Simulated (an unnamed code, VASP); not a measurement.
## Ge3W: VASP beside the unnamed code

INCAR

```
SYSTEM = Ge3W
ALGO     = Normal         ! electronic algorithm
EDIFF    = 1E-6           ! SCF threshold, eV
EDIFFG   = -0.01          ! ionic threshold
ENCUT    = 600            ! plane-wave cutoff, eV
GGA      = PE             ! functional
IBRION   = 2              ! ionic algorithm
ISIF     = 3              ! what is computed and relaxed
ISMEAR   = 0              ! smearing method
LASPH    = .TRUE.         ! aspherical terms in the spheres
LCHARG   = .FALSE.        ! write CHGCAR
LREAL    = .FALSE.        ! projectors in reciprocal space
LWAVE    = .FALSE.        ! write WAVECAR
NELM     = 80             ! most SCF steps
NSW      = 100            ! ionic steps
PREC     = Accurate       ! precision mode
SIGMA    = 0.1            ! smearing width, eV
```

The input KPOINTS:

```
k-points
0
G
  12 12 12
  0 0 0
```

POSCAR

```
Ge3W
1.0
    4.0591156033      0.0000000000      0.0000000000
    0.0000000000      4.0591156033      0.0000000000
    0.0000000000      0.0000000000      4.0173935603
Ge W
3 1
Direct
    0.0000000000      0.5000000000      0.5000000000
    0.5000000000      0.0000000000      0.5000000000
    0.5000000000      0.5000000000      0.0000000000
    0.0000000000      0.0000000000      0.0000000000
```

Input for the unnamed code:

```yaml
crystal:
  lattice:
    - [4.0591156033, 0.0, 0.0]
    - [0.0, 4.0591156033, 0.0]
    - [0.0, 0.0, 4.0173935603]
  atoms:
    - { symbol: Ge, position: [0.0, 0.5, 0.5] }
    - { symbol: Ge, position: [0.5, 0.0, 0.5] }
    - { symbol: Ge, position: [0.5, 0.5, 0.0] }
    - { symbol: W, position: [0.0, 0.0, 0.0] }
basis:
  ecutwfc: 420
kpoints:
  mp_grid: { grid: [12, 12, 12] }
hamiltonian:
  xc: pbe
scf:
  occupations: { method: gaussian, width: 0.1 }
output:
  forces: true
  stress: true
  eigenvalues: true
relax:
  adjacent_minimum: "off"
  f_tol: 0.01
  max_steps: 80
  cell: { stress_tol: 0.05 }
```

Alike in both runs: task relaxation of cell and atoms; functional PBE; k mesh 12 × 12 × 12; occupations gaussian, width 0.1 eV; no spin polarisation.

```csv
,VASP,unnamed code
version,VASP 6.6.1,unnamed code
potentials or method,"VASP PAW PBE potentials, release 64 (Ge_d, W_sv)","scalar-relativistic, plane waves, PAW"
plane-wave cutoff (eV),600,420
valence electrons in the cell,56,56
```

The unnamed code gave:

| Property | Result |
| --- | --- |
| gap on the k mesh at the Fermi level, each at its own relaxed structure (eV) | none |
| relaxed volume (Å³/atom) | 16.66 |
| relaxed length of the cell vector where the two differ most in proportion (Å) | 3.270 |

Task: What did VASP give for the same quantities?

Result: gap on the k mesh at the Fermi level, each at its own relaxed structure (eV): none; relaxed volume (Å³/atom): 17.07; relaxed length of the cell vector where the two differ most in proportion (Å): 2.801.

A gap of «none» marks a metal or a gap that the smearing closes. One of these differences is far larger than is usual between the two programs; its cause wasn't traced.

Neither program's run includes spin-orbit coupling.

Time and hardware:

|  | VASP | unnamed code |
| --- | --- | --- |
| wall time | not given | 148 s |
| run on | 1 core | 1 thread |
| processor | Intel Xeon Platinum 8259CL (Skylake/Cascade Lake) | Intel Xeon 6975P-C (Granite Rapids) |
| launch command | `mpirun -np 1 vasp_std > vasp.out` | `dft run input.yaml --threads 1 --pin off --max-ram 2560MiB --backend cpu --events-out ev --progress --plain --runs-dir out` |

Each time is that of a single run on a host shared with other jobs, which can slow it. The unnamed code's time covers its whole relaxation, of 12 steps. The unnamed code was a development build.
